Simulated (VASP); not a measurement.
Set up this calculation in VASP 6.6.1, as the native input.

```
Task                   : single point
Functional             : RPBE
Potentials or basis    : VASP PAW PBE potentials, release 64 (Mn_pv)
Cutoff                 : 520 eV
k mesh                 : 12 × 12 × 17
Occupations            : fermi-dirac, width 0.1 eV
Spin                   : no spin polarisation
Dipole correction      : no
Further INCAR settings : ALGO = Normal; EDIFF = 1e-06; NBANDS = 26
```

The structure of Mn lies in POSCAR:

```
Mn
1.0
    3.9339228341      0.0000000000      0.0000000000
   -1.9669614170      3.4068771108      0.0000000000
    0.0000000000      0.0000000000      2.4658759749
Mn
3
Direct
    1.0000000000      1.0000000000      0.0000000000
    0.3333333333      0.6666666667      0.5000000000
    0.6666666667      0.3333333333      0.5000000000
```

These files were run (other wordings do the same):

INCAR

```
ALGO = Normal
EDIFF = 1E-6
ENCUT = 520
GGA = RP
ISIF = 2
ISMEAR = -1
LASPH = True
LCHARG = False
LREAL = False
LWAVE = False
NBANDS = 26
NELM = 80
PREC = Accurate
SIGMA = 0.1
```

KPOINTS

```
k-points
0
Gamma
  12 12 17
```

Potentials or basis: VASP PAW PBE potentials, release 64 (Mn_pv).

Launch:

```bash
$ cat potpaw_PBE.64/Mn_pv/POTCAR > POTCAR
$ mpirun -np 1 vasp_std > vasp.out
```

Results of the run:

```json
{"Pressure": "0.1 GPa"}
```

Caveat: the PAW data sets were made with another functional, which shifts forces and pressure a little; the run has no spin polarisation.

Run time: 2.2 min on 1 thread of Intel Xeon 6975P-C (shared host), peak memory 0.22 GiB.
